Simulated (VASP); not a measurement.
LiF: single point with r2SCAN

LiF:

```
CELL_PARAMETERS angstrom
0.00000 1.94464 1.94464
1.94464 0.00000 1.94464
1.94464 1.94464 0.00000
ATOMIC_POSITIONS crystal
Li 0.00000 0.00000 0.00000
F 0.50000 0.50000 0.50000
```

* Program: VASP 6.6.1
* Task: single point
* Functional: r2SCAN
* Potentials or basis: VASP PAW PBE potentials, release 64 (Li_sv, F)
* Cutoff: 520 eV
* k mesh: 10 × 10 × 10
* Occupations: gaussian, width 0.01 eV
* Spin: no spin polarisation
* Dipole correction: no
* Further INCAR settings: ALGO = Normal; EDIFF = 1e-06; NBANDS = 12

The band gap on the k mesh is 11.33 eV.

Levels at points of the mesh, in eV from the valence-band top:
```
           k point  band 2  band 3  band 4  band 5  band 6  band 7  band 8  band 9
(0.00, 0.00, 0.00)  -21.40    0.00    0.00    0.00   11.33   26.55   26.55   26.55
(0.50, 0.00, 0.00)  -20.91   -2.82   -0.28   -0.28   12.44   19.49   21.33   21.33
(0.50, 0.50, 0.00)  -20.57   -3.49   -1.18   -1.18   17.16   17.97   20.51   23.30
```

It took 34 s on 1 thread of Intel Xeon 6975P-C, with other jobs on the host, peak memory 0.13 GiB.

 A k mesh can miss the band edges.
